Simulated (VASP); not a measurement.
# P: relaxation of cell and atoms with PBE

P:

```
CELL_PARAMETERS angstrom
4.48959 0.00000 0.00000
-2.24479 3.88810 0.00000
0.00000 0.00000 6.46203
ATOMIC_POSITIONS crystal
P 0.08915 0.78870 0.75000
P 0.21130 0.30045 0.75000
P 0.69955 0.91085 0.75000
P 0.69955 0.78870 0.25000
P 0.21130 0.91085 0.25000
P 0.08915 0.30045 0.25000
P 0.33333 0.66667 0.50000
P 0.33333 0.66667 0.00000
```

The cell was generated, and may not be a known phase.

- Program: VASP 6.6.1
- Task: relaxation of cell and atoms
- Functional: PBE
- Potentials or basis: VASP PAW PBE potentials, release 64 (P)
- Cutoff: 600 eV
- k mesh: 6 × 6 × 4
- Occupations: gaussian, width 0.1 eV
- Spin: no spin polarisation
- Dipole correction: no
- Further INCAR settings: ALGO = Normal; EDIFF = 1e-07; IBRION = 2; EDIFFG = -0.04; NSW = 90; ISIF = 3

| Property | Result |
| --- | --- |
| Relaxed volume | 21.03 Å³/atom |
| Relaxed cell | a = 5.107 Å, b = 5.107 Å, c = 7.447 Å, α = 90.00°, β = 90.00°, γ = 120.00° |
| Space group after relaxing (to 0.1 Å) | P-6c2 (No. 188) |
| Energy gained by relaxing | 653.1 meV/atom |
| Ionic steps | 13 |
| Pressure after relaxing | -0.1 GPa |
| Largest force after relaxing | 0.032 eV/Å |
| Band gap on the k mesh | zero (bands 20 and 21 overlap by 0.48 eV) |

Forces in eV/Å, atoms in the order of the input:
```
P    0.030  0.011  0.000
P   -0.024  0.021  0.000
P   -0.006 -0.032  0.000
P   -0.030  0.011  0.000
P    0.006 -0.032  0.000
P    0.024  0.021  0.000
P    0.000  0.000  0.000
P    0.000  0.000  0.000
```

Stress tensor (GPa, compression positive):
```
-0.11  0.00  0.00
 0.00 -0.11  0.00
 0.00  0.00 -0.21
```

The path:
```csv
step,energy change (eV),largest force (eV/Å),pressure (GPa),volume (Å³)
1,0.0000,1.1814,42.61,112.80
2,-4.0436,1.3720,-7.14,185.63
3,-4.7459,1.1391,1.02,157.44
4,-4.7501,1.1616,0.10,159.75
5,-5.0754,0.7730,-0.03,162.30
6,-5.1788,0.2307,1.05,164.83
7,-5.1852,0.0997,0.64,164.20
8,-5.1860,0.0258,0.73,164.35
9,-5.2031,0.0894,-0.13,166.99
10,-5.2062,0.1339,-0.66,168.82
11,-5.2176,0.0462,-0.38,168.77
12,-5.2204,0.1193,-0.15,168.73
13,-5.2251,0.0322,-0.14,168.21
```

Final structure:
```
P
1.0
     5.10694    0.00000    0.00000
    -2.55347    4.42274    0.00000
     0.00000    0.00000    7.44721
P
8
Direct
  0.07517 0.79744 0.75000
  0.20256 0.27773 0.75000
  0.72227 0.92483 0.75000
  0.72227 0.79744 0.25000
  0.20256 0.92483 0.25000
  0.07517 0.27773 0.25000
  0.33333 0.66667 0.50000
  0.33333 0.66667 0.00000
```

Levels at points of the mesh, in eV from the Fermi level:
```tsv
k point	band 18	band 19	band 20	band 21	band 22	band 23
(0.00, 0.00, 0.00)	-3.32	-0.08	-0.08	0.11	0.12	0.47
(0.50, 0.00, 0.00)	-1.95	-1.30	-0.04	0.17	0.17	0.44
(0.00, 0.00, 0.50)	-2.15	-2.15	-2.15	-0.10	-0.10	2.39
(0.50, 0.00, 0.50)	-1.84	-0.81	-0.81	-0.13	-0.13	0.90
```

Run time: 21 min on 1 thread of Intel Xeon 8259CL (shared host), peak memory 0.27 GiB.

Caveat: the volume moved by over 15 % at a fixed basis, so the end points are rough.
